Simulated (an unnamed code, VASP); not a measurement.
**One calculation of Cu, two programs**

```xyz
1
Lattice="-1.4322 1.4322 1.3055 1.4322 -1.4322 1.3055 1.4322 1.4322 -1.3055" Properties=species:S:1:pos:R:3 pbc="T T T"
Cu    0.0000    0.0000    0.0000
```

Alike in both runs: task single point; functional LDA; k mesh 24 × 24 × 24; occupations gaussian, width 0.15 eV; no spin polarisation.

```csv
,VASP,unnamed code
version,VASP 6.6.1,unnamed code
potentials or method,"VASP PAW LDA potentials, release 64 (Cu_sv_GW)","scalar-relativistic, plane waves, PAW"
plane-wave cutoff (eV),820,520
valence electrons in the cell,19,19
```

|  | VASP | unnamed code | unnamed code less VASP |
| --- | --- | --- | --- |
| gap on the k mesh at the Fermi level (eV) | none | none | - |
| pressure (GPa) | 3.5 | 4.1 | +0.56 |
| traceless stress, the component that is largest in VASP (GPa) | 0.65 | 0.64 | -0.013 |

The unnamed code warns that its potentials were made for another functional, while VASP's fit it. LDA's correlation is that of Perdew and Zunger in VASP and of Perdew and Wang (1992) in the unnamed code. A gap of «none» marks a metal or a gap that the smearing closes.

How long it took:

- unnamed code: 4.1 s of wall time on 1 thread of an AMD EPYC 9R45 (Zen 5), started by `dft run input.yaml --threads 1 --pin off --max-ram 2048MiB --backend cpu --events-out ev --progress --plain --runs-dir out`.

Each time is that of a single run on a host shared with other jobs, which can slow it. A run may also have computed things that aren't shown. The unnamed code was a development build.
